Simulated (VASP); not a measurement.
Runs of VASP 6.6.1 on PbSe. The structure is that of space group Fm-3m (No. 225), or close to it. The cells are those of the table. 

```csv
task,cell,gap on the mesh (eV),pressure (GPa)
single point,"a = 4.268 Å, angles 60.0°, 2 atoms",0.14,5.0
single point,"a = 4.040 Å, angles 60.0°, 2 atoms",(a),20.0
relaxation of cell and atoms,"relaxed to 10 GPa from a = 4.328 Å, angles 60.0°, 2 atoms",0.14,10.0
relaxation of cell and atoms,"relaxed to 20 GPa from a = 4.328 Å, angles 60.0°, 2 atoms",0.61,20.0
```

Alike in all rows: level PBE; potentials or basis VASP PAW PBE potentials, release 64 (Pb_d, Se); no spin polarisation; k mesh 6 × 6 × 6; cutoff (eV) 500; smearing gaussian 0.01 eV.

Estimate the missing entries.

(a) 0.62.

Caveats: spin-orbit coupling is left out, which moves the levels of the heavy elements; the cell stands under pressure (at least some runs); the cell is relaxed towards a set pressure, so the run minimises the enthalpy, not the energy (at least some runs).

A k mesh can miss the band edges, and the runs leave out spin-orbit coupling on Pb, Se.

Wall time of the runs with 2 atoms in the input: PBE single point (2 runs), 15 to 19 s each; PBE cell relaxation (2 runs), 45 to 61 s each. They ran on one MPI rank of Intel Xeon (Emerald Rapids) or Intel Xeon 8481C. Launch command: `mpirun -np 1 vasp_std > vasp.out`. This isn't a like-for-like benchmark. The hosts were shared with other jobs.
